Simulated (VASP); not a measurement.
Set up this calculation in VASP 6.6.1, as the native input.

```yaml
Task: single point
Functional: PBEsol
Dispersion: D4
Potentials_or_basis: VASP PAW PBE potentials, release 64 (Ce, Co, Br)
Cutoff: 520 eV
k_mesh: 3 × 3 × 3
Occupations: methfessel-paxton, width 0.001 eV
Spin: no spin polarisation
Dipole_correction: no
Further_INCAR_settings: ALGO = Normal; EDIFF = 1e-06; NBANDS = 42
```

The structure of Ce3CoBr3 lies in POSCAR:

```
Ce3CoBr3
1.0
    5.7212643753      0.0000000000      0.0000000000
    0.0000000000      5.7212643753      0.0000000000
    0.0000000000      0.0000000000      5.7212643753
Ce Co Br
3 1 3
Direct
    0.5000000000      0.5000000000      0.0000000000
    0.0000000000      0.5000000000      0.5000000000
    0.5000000000      0.0000000000      0.5000000000
    0.5000000000      0.5000000000      0.5000000000
    0.5000000000      0.0000000000      0.0000000000
    0.0000000000      0.5000000000      0.0000000000
    0.0000000000      0.0000000000      0.5000000000
```

One way to write it, as run:

INCAR

```
SYSTEM = Ce3CoBr3
ALGO     = Normal         ! electronic algorithm
EDIFF    = 1E-6           ! SCF threshold, eV
ENCUT    = 520            ! plane-wave cutoff, eV
GGA      = PS             ! functional
ISIF     = 2              ! what is computed and relaxed
ISMEAR   = 1              ! smearing method
IVDW     = 13             ! dispersion correction
LASPH    = .TRUE.         ! aspherical terms in the spheres
LCHARG   = .FALSE.        ! write CHGCAR
LREAL    = .FALSE.        ! projectors in reciprocal space
LWAVE    = .FALSE.        ! write WAVECAR
NBANDS   = 42             ! bands
NELM     = 100            ! most SCF steps
PREC     = Accurate       ! precision mode
SIGMA    = 0.001          ! smearing width, eV
```

KPOINTS

```
k-points
0
G
  3 3 3
  0 0 0
```

Potentials or basis: VASP PAW PBE potentials, release 64 (Ce, Co, Br).

Run with:

```sh
$ cat potpaw_PBE.64/Ce/POTCAR potpaw_PBE.64/Co/POTCAR potpaw_PBE.64/Br/POTCAR > POTCAR
$ mpirun -np 1 vasp_std > vasp.out
```

Results of the run:

The pressure is -0.1 GPa, the band gap on the k mesh is zero (bands 33 and 34 overlap by 0.15 eV) and the dispersion energy per atom is -0.187 eV.

Caveat: the k points lie up to 0.37 Å⁻¹ apart; the PAW data sets were made with another functional, which shifts forces and pressure a little; spin-orbit coupling is left out, which moves the levels of the heavy elements; the run has no spin polarisation; semilocal functionals describe open f shells poorly, which spoils levels, moments and volumes.

Wall time 61 s on 1 thread of Intel(R) Xeon(R) Platinum 8488C (Sapphire Rapids), on a shared host, peak memory 0.34 GiB.
